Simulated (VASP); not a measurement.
# Si (Pm-3m) in VASP: a series of runs

The runs below take Si through relaxation of cell and atoms, single point, with PBE.

Program: VASP 6.6.1. These are calculated values, not measurements. Logs are shortened: lines on timing, memory, paths and dates and some standing lists are left out, and cuts for length are marked.

### Step 1. The cell of the first run

Symmetry: Pm-3m, No. 221, cubic system. The conventional cell has a = 4.675 Å, b = 4.675 Å, c = 4.675 Å, α = 90.00°, β = 90.00°, γ = 90.00°. Within 3.1 Å of Si (site symmetry 4/mmm) lie 2 Si at 2.34 Å. Si (site symmetry m-3m) has 6 Si at 2.34 Å within 3.1 Å.

The cell was generated, and may not be a known phase.

### Step 2. Relaxation of cell and atoms, PBE

File INCAR:

```
SYSTEM = Si
PREC = Accurate
ENCUT = 500
EDIFF = 1E-7
ISMEAR = 0
SIGMA = 0.1
LREAL = .False.
LASPH = .True.
NELM = 120
ALGO = Normal
ISIF = 3
LWAVE = .False.
LCHARG = .False.
GGA = PE
IBRION = 2
NSW = 100
EDIFFG = -0.01
GGA_COMPAT = .False.
NELMIN = 4
```

File KPOINTS:

```
regular mesh
0
Gamma
  10 10 10
  0 0 0
```

File POSCAR:

```
Si
1.0
    4.6746374174      0.0000000000      0.0000000000
    0.0000000000      4.6746374174      0.0000000000
    0.0000000000      0.0000000000      4.6746374174
Si
4
Direct
    0.5000000000      0.0000000000      0.0000000000
    0.0000000000      0.5000000000      0.0000000000
    0.0000000000      0.0000000000      0.5000000000
    0.0000000000      0.0000000000      0.0000000000
```

Potentials or basis: VASP PAW PBE potentials, release 64 (Si).

On the command line:

```sh
> cat potpaw_PBE.64/Si/POTCAR > POTCAR
> mpirun -np 1 vasp_std > vasp.out
```

OUTCAR:

```text
SYSTEM = Si
   PREC = Accurate
   ENCUT = 500
   EDIFF = 1E-7
   ISMEAR = 0
   LREAL = .False.
   LASPH = .True.
   NELM = 120
   ISIF = 3
   GGA = PE
   IBRION = 2
   NSW = 100
   EDIFFG = -0.01
   NELMIN = 4

 ion  position               nearest neighbor table
   1  0.500  0.000  0.000-   4 2.34   4 2.34
   2  0.000  0.500  0.000-   4 2.34   4 2.34
   3  0.000  0.000  0.500-   4 2.34   4 2.34
   4  0.000  0.000  0.000-   1 2.34   2 2.34   3 2.34   3 2.34   2 2.34   1 2.34

  LATTYP: Found a simple cubic cell.
 ALAT       =     4.6746374174

  Lattice vectors:

 A1 = (   4.6746374174,   0.0000000000,   0.0000000000)
 A2 = (   0.0000000000,   4.6746374174,   0.0000000000)
 A3 = (   0.0000000000,   0.0000000000,   4.6746374174)

Analysis of symmetry for initial positions (statically):
=====================================================================
 Subroutine PRICEL returns:
 Original cell was already a primitive cell.

 Routine SETGRP: Setting up the symmetry group for a
 simple cubic supercell.

 Subroutine GETGRP returns: Found 48 space group operations
 (whereof 48 operations were pure point group operations)
 out of a pool of 48 trial point group operations.

The static configuration has the point symmetry O_h .

Analysis of symmetry for dynamics (positions and initial velocities):
=====================================================================
 Subroutine PRICEL returns:
 Original cell was already a primitive cell.

 Routine SETGRP: Setting up the symmetry group for a
 simple cubic supercell.

 Subroutine GETGRP returns: Found 48 space group operations
 (whereof 48 operations were pure point group operations)
 out of a pool of 48 trial point group operations.

The dynamic configuration has the point symmetry O_h .

 Subroutine INISYM returns: Found 48 space group operations
 (whereof 48 operations are pure point group operations),
 and found     1 'primitive' translations

----------------------------------------------------------------------------------------

                                     Primitive cell

  volume of cell :     102.1513

  direct lattice vectors                    reciprocal lattice vectors
     4.674637417  0.000000000  0.000000000     0.213920335  0.000000000  0.000000000
     0.000000000  4.674637417  0.000000000     0.000000000  0.213920335  0.000000000
     0.000000000  0.000000000  4.674637417     0.000000000  0.000000000  0.213920335

  length of vectors
     4.674637417  4.674637417  4.674637417     0.213920335  0.213920335  0.213920335

  position of ions in fractional coordinates (direct lattice)
     0.500000000  0.000000000  0.000000000
     0.000000000  0.500000000  0.000000000
     0.000000000  0.000000000  0.500000000
     0.000000000  0.000000000  0.000000000

  ion indices of the primitive-cell ions
   primitive index   ion index
                 1           1
                 2           2
                 3           3
                 4           4

----------------------------------------------------------------------------------------

 KPOINTS: regular mesh

Automatic generation of k-mesh.
 Grid dimensions read from file:
 generate k-points for:   10   10   10

 Generating k-lattice:

  Cartesian coordinates                     Fractional coordinates (reciprocal lattice)
     0.021392033  0.000000000  0.000000000     0.100000000  0.000000000  0.000000000
     0.000000000  0.021392033  0.000000000     0.000000000  0.100000000  0.000000000
     0.000000000  0.000000000  0.021392033     0.000000000  0.000000000  0.100000000

  Length of vectors
     0.021392033  0.021392033  0.021392033

[... 71 lines left out ...]
   IMIX   =      4    mixing-type and parameters
     AMIX     =   0.40;   BMIX     =  1.00
     AMIX_MAG =   1.60;   BMIX_MAG =  1.00
  volume/ion in A,a.u.               =      25.54       172.34
  Fermi-wavevector in a.u.,A,eV,Ry     =   0.882471  1.667628 10.595595  0.778754
  Thomas-Fermi vector in A             =   2.003106
   LORBIT       =      0    0 simple, 1 ext, 2 COOP (PROOUT), +10 PAW based schemes
   GGA     = PE    functional components
   LHFCALC =     F    Hartree Fock is set to
   AEXX    =    0.0000 exact exchange contribution
   IVDW    =     0    specifies the selected vdW correction
   LEPSILON=     F    determine dielectric tensor
   LRPA    =     F    only Hartree local field effects (RPA)
 conjugate gradient relaxation of ions
 non-spin polarized calculation
 Gauss-broadening in eV      SIGMA  =   0.10
  energy-cutoff  :      500.00
  volume of cell :      102.15
 maximum number of plane-waves:      2624
 NGX is ok and might be reduce to    36

--------------------------------------- Ionic step        1  -------------------------------------------

 number of electron      15.9999997 magnetization

 Free energy of the ion-electron system (eV)
  ---------------------------------------------------
  ext. energy  EPLUGINS =         0.00000000
  ---------------------------------------------------
  free energy    TOTEN  =       -16.71912715 eV

  energy without entropy =      -16.70706071  energy(sigma->0) =      -16.71309393

------------------------ aborting loop because EDIFF is reached ----------------------------------------

  FORCE on cell =-STRESS in cart. coord.  units (eV):
  Direction    XX          YY          ZZ          XY          YZ          ZX
  --------------------------------------------------------------------------------------
  -------------------------------------------------------------------------------------
  Total       -0.3397260     -0.3397260     -0.3397260      0.0000000     -0.0000000     -0.0000000
  in kB       -5.3283845     -5.3283845     -5.3283845      0.0000000     -0.0000000     -0.0000000
  external PRESSURE =      -5.3283845 kB  Pullay stress =       0.0000000 kB

 VOLUME and BASIS-vectors are now :
 -----------------------------------------------------------------------------
  energy-cutoff  :      500.00
  volume of cell :      102.15
      direct lattice vectors                 reciprocal lattice vectors
     4.674637417  0.000000000  0.000000000     0.213920335  0.000000000  0.000000000
     0.000000000  4.674637417  0.000000000     0.000000000  0.213920335  0.000000000
     0.000000000  0.000000000  4.674637417     0.000000000  0.000000000  0.213920335

 POSITION                                       TOTAL-FORCE (eV/Angst)
 -----------------------------------------------------------------------------------
      2.33732      0.00000      0.00000         0.000000      0.000000      0.000000
      0.00000      2.33732      0.00000         0.000000      0.000000      0.000000
      0.00000      0.00000      2.33732         0.000000      0.000000      0.000000
      0.00000      0.00000      0.00000         0.000000      0.000000      0.000000
 -----------------------------------------------------------------------------------
    total drift:                               -0.000000     -0.000000     -0.000000

  FREE ENERGIE OF THE ION-ELECTRON SYSTEM (eV)
  ---------------------------------------------------
  free  energy   TOTEN  =       -16.7191271483 eV

  energy  without entropy=      -16.7070607092  energy(sigma->0) =      -16.71309393

--------------------------------------- Ionic step        2  -------------------------------------------

 number of electron      15.9999998 magnetization

 Free energy of the ion-electron system (eV)
  ---------------------------------------------------
  ext. energy  EPLUGINS =         0.00000000
  ---------------------------------------------------
  free energy    TOTEN  =       -16.72110197 eV

  energy without entropy =      -16.70935754  energy(sigma->0) =      -16.71522975

 E-fermi :   3.7592     XC(G=0):  -8.4653

 val. band max:        3.7383819404   @ k =   0.4000   0.2000   0.0000
 cond. band min:       3.7721800643   @ k =   0.5000   0.3000   0.1000
 fundamental gap:      0.0337981240
 Fermi energy:         3.7592235160

 k-point     1 :       0.0000    0.0000    0.0000
  band No.  band energies     occupation
      1      -8.2855      2.00000
      2      -1.6745      2.00000
      3      -1.6745      2.00000
      4      -1.1700      2.00000
      5      -1.1700      2.00000
      6      -1.1700      2.00000
      7       1.6501      2.00000
      8       5.8570      0.00000
      9       5.8570      0.00000
     10       5.8570      0.00000
     11       6.1573      0.00000
     12       6.1573      0.00000
[... 331 lines left out ...]
 k-point    24 :       0.3000    0.1000    0.1000
  band No.  band energies     occupation
      1      -7.8453      2.00000
      2      -3.9644      2.00000
      3      -2.3535      2.00000
      4      -1.5482      2.00000
      5       0.0479      2.00000
      6       1.1019      2.00000
      7       3.4334      2.00000
      8       3.4422      1.99999
      9       4.0172      0.00026
     10       4.9884      0.00000
     11       5.5858      0.00000
     12       5.7109      0.00000

 [... further k-points ...]

------------------------ aborting loop because EDIFF is reached ----------------------------------------

  FORCE on cell =-STRESS in cart. coord.  units (eV):
  Direction    XX          YY          ZZ          XY          YZ          ZX
  --------------------------------------------------------------------------------------
  -------------------------------------------------------------------------------------
  Total        0.0225888      0.0225888      0.0225888     -0.0000000     -0.0000000      0.0000000
  in kB        0.3586813      0.3586813      0.3586813     -0.0000000     -0.0000000      0.0000000
  external PRESSURE =       0.3586813 kB  Pullay stress =       0.0000000 kB

 VOLUME and BASIS-vectors are now :
 -----------------------------------------------------------------------------
  energy-cutoff  :      500.00
  volume of cell :      100.90
      direct lattice vectors                 reciprocal lattice vectors
     4.655483928  0.000000000 -0.000000000     0.214800441 -0.000000000 -0.000000000
     0.000000000  4.655483928  0.000000000    -0.000000000  0.214800441  0.000000000
     0.000000000 -0.000000000  4.655483928     0.000000000 -0.000000000  0.214800441

 POSITION                                       TOTAL-FORCE (eV/Angst)
 -----------------------------------------------------------------------------------
      2.32774      0.00000     -0.00000         0.000000     -0.000000      0.000000
      0.00000      2.32774      0.00000         0.000000     -0.000000      0.000000
      0.00000     -0.00000      2.32774        -0.000000      0.000000      0.000000
      0.00000      0.00000      0.00000         0.000000     -0.000000      0.000000
 -----------------------------------------------------------------------------------
    total drift:                               -0.000000     -0.000000     -0.000000

  FREE ENERGIE OF THE ION-ELECTRON SYSTEM (eV)
  ---------------------------------------------------
  free  energy   TOTEN  =       -16.7211019663 eV

  energy  without entropy=      -16.7093575417  energy(sigma->0) =      -16.71522975

 reached required accuracy - stopping structural energy minimisation
```

Run time: 1.8 min. Hardware: 1 thread of Intel Xeon (Emerald Rapids), shared host; peak memory 0.22 GiB.

Results:

```
Free energy                           : -16.7211 eV
Relaxed volume                        : 25.23 Å³/atom
Relaxed cell                          : a = 4.655 Å, b = 4.655 Å, c = 4.655 Å, α = 90.00°, β = 90.00°, γ = 90.00°
Space group after relaxing (to 0.1 Å) : Pm-3m (No. 221)
Energy gained by relaxing             : 0.5 meV/atom
Ionic steps                           : 2
Pressure after relaxing               : 0.0 GPa
Band gap on the k mesh                : zero (bands 8 and 9 overlap by 2.84 eV)
```

The path:
```
step  energy change (eV)  largest force (eV/Å)  pressure (GPa)  volume (Å³)
   1              0.0000                0.0000           -0.53       102.15
   2             -0.0020                0.0000            0.04       100.90
```

Final structure:
```cif
data_structure
_symmetry_space_group_name_H-M 'P 1'
_symmetry_Int_Tables_number 1
_cell_length_a 4.6555
_cell_length_b 4.6555
_cell_length_c 4.6555
_cell_angle_alpha 90.000
_cell_angle_beta 90.000
_cell_angle_gamma 90.000
_cell_volume 100.90
loop_
_atom_site_label
_atom_site_type_symbol
_atom_site_fract_x
_atom_site_fract_y
_atom_site_fract_z
_atom_site_occupancy
Si1 Si 0.50000 0.00000 0.00000 1
Si2 Si 0.00000 0.50000 0.00000 1
Si3 Si 0.00000 0.00000 0.50000 1
Si4 Si 0.00000 0.00000 0.00000 1
```

### Step 3. Single point, PBE

File INCAR:

```
PREC     = Accurate       # precision mode
ENCUT    = 500            # plane-wave cutoff, eV
EDIFF    = 1E-6           # SCF threshold, eV
ISMEAR   = 0              # smearing method
SIGMA    = 0.1            # smearing width, eV
LREAL    = False          # projectors in reciprocal space
LASPH    = True           # aspherical terms in the spheres
NELM     = 120            # most SCF steps
ALGO     = Normal         # electronic algorithm
ISIF     = 2              # what is computed and relaxed
LWAVE    = False          # write WAVECAR
LCHARG   = False          # write CHGCAR
GGA      = PE             # functional
NBANDS   = 16             # bands
GGA_COMPAT= False
```

File KPOINTS:

```
regular mesh
0
Gamma
  4 4 4
```

POSCAR is that of step 2.

Potentials or basis: VASP PAW PBE potentials, release 64 (Si).

On the command line:

```sh
> cat potpaw_PBE.64/Si/POTCAR > POTCAR
> mpirun -np 1 vasp_std > vasp.out
```

Wall time 12 s (1 thread of Intel Xeon (Emerald Rapids), shared host); peak memory 0.19 GiB.

Results (log left out):

- Free energy: -16.7454 eV
- Pressure: 0.0 GPa
- Band gap on the k mesh: zero (bands 8 and 9 overlap by 3.08 eV)

Levels at points of the mesh, in eV from the Fermi level:
| k point | band 5 | band 6 | band 7 | band 8 | band 9 | band 10 | band 11 | band 12 |
| --- | --- | --- | --- | --- | --- | --- | --- | --- |
| (0.00, 0.00, 0.00) | -4.90 | -4.90 | -2.17 | 1.99 | 1.99 | 1.99 | 2.30 | 2.30 |
| (0.50, 0.00, 0.00) | -4.55 | -3.11 | -0.31 | -0.31 | 0.48 | 0.56 | 2.30 | 2.30 |
| (0.50, 0.50, 0.00) | -3.97 | -2.97 | -0.08 | -0.08 | 0.75 | 0.75 | 1.60 | 3.51 |
| (0.50, 0.50, 0.50) | -2.70 | -2.70 | -2.70 | 1.74 | 1.74 | 2.86 | 3.80 | 3.80 |

### Step 4. Single point, PBE

This run uses another cell than the first one, of 25.27 Å³/atom.

File INCAR:

```
PREC = Accurate
ENCUT = 500
EDIFF = 1E-6
ISMEAR = 0
SIGMA = 0.1
LREAL = False
LASPH = True
NELM = 120
ALGO = Normal
ISIF = 2
LWAVE = False
LCHARG = True
GGA = PE
LELF = True
LVHAR = True
NBANDS = 16
GGA_COMPAT = False
```

File KPOINTS:

```
Automatic mesh
0
Gamma
  10 10 10
```

File POSCAR:

```
Si
1.0
    4.6582326722      0.0000000000      0.0000000000
    0.0000000000      4.6582326722      0.0000000000
    0.0000000000      0.0000000000      4.6582326722
Si
4
Direct
    0.5000000000      0.0000000000      0.0000000000
    0.0000000000      0.5000000000      0.0000000000
    0.0000000000      0.0000000000      0.5000000000
    0.0000000000      0.0000000000      0.0000000000
```

Potentials or basis: VASP PAW PBE potentials, release 64 (Si).

On the command line:

```sh
> cat potpaw_PBE.64/Si/POTCAR > POTCAR
> mpirun -np 1 vasp_std > vasp.out
```

OUTCAR:

```text
PREC = Accurate
   ENCUT = 500
   EDIFF = 1E-6
   ISMEAR = 0
   LREAL = False
   LASPH = True
   NELM = 120
   ISIF = 2
   GGA = PE

 ion  position               nearest neighbor table
   1  0.500  0.000  0.000-   4 2.33   4 2.33
   2  0.000  0.500  0.000-   4 2.33   4 2.33
   3  0.000  0.000  0.500-   4 2.33   4 2.33
   4  0.000  0.000  0.000-   1 2.33   2 2.33   3 2.33   3 2.33   2 2.33   1 2.33

  LATTYP: Found a simple cubic cell.
 ALAT       =     4.6582326722

[... 651 lines left out ...]

  FORCE on cell =-STRESS in cart. coord.  units (eV):
  Direction    XX          YY          ZZ          XY          YZ          ZX
  --------------------------------------------------------------------------------------
  -------------------------------------------------------------------------------------
  Total       -0.0178516     -0.0178516     -0.0178516      0.0000000      0.0000000     -0.0000000
  in kB       -0.2829597     -0.2829597     -0.2829597      0.0000000      0.0000000     -0.0000000
  external PRESSURE =      -0.2829597 kB  Pullay stress =       0.0000000 kB

 VOLUME and BASIS-vectors are now :
 -----------------------------------------------------------------------------
  energy-cutoff  :      500.00
  volume of cell :      101.08
      direct lattice vectors                 reciprocal lattice vectors
     4.658232672  0.000000000  0.000000000     0.214673691  0.000000000  0.000000000
     0.000000000  4.658232672  0.000000000     0.000000000  0.214673691  0.000000000
     0.000000000  0.000000000  4.658232672     0.000000000  0.000000000  0.214673691

 POSITION                                       TOTAL-FORCE (eV/Angst)
 -----------------------------------------------------------------------------------
      2.32912      0.00000      0.00000         0.000000      0.000000      0.000000
      0.00000      2.32912      0.00000         0.000000      0.000000      0.000000
      0.00000      0.00000      2.32912         0.000000      0.000000      0.000000
      0.00000      0.00000      0.00000         0.000000      0.000000      0.000000
 -----------------------------------------------------------------------------------
    total drift:                               -0.000000     -0.000000     -0.000000

  FREE ENERGIE OF THE ION-ELECTRON SYSTEM (eV)
  ---------------------------------------------------
  free  energy   TOTEN  =       -16.7210141811 eV

  energy  without entropy=      -16.7092128295  energy(sigma->0) =      -16.71511351
```

Wall time 44 s (1 thread of Intel Xeon 8481C, shared host); peak memory 0.22 GiB.

Results:

| Property | Result |
| --- | --- |
| Free energy | -16.7210 eV |
| Pressure | 0.0 GPa |
| Band gap on the k mesh | zero (bands 8 and 9 overlap by 2.84 eV) |

(Continued in part 2 of 2.)

The gap in the log of VASP goes by the Fermi energy; the results here count the filled bands.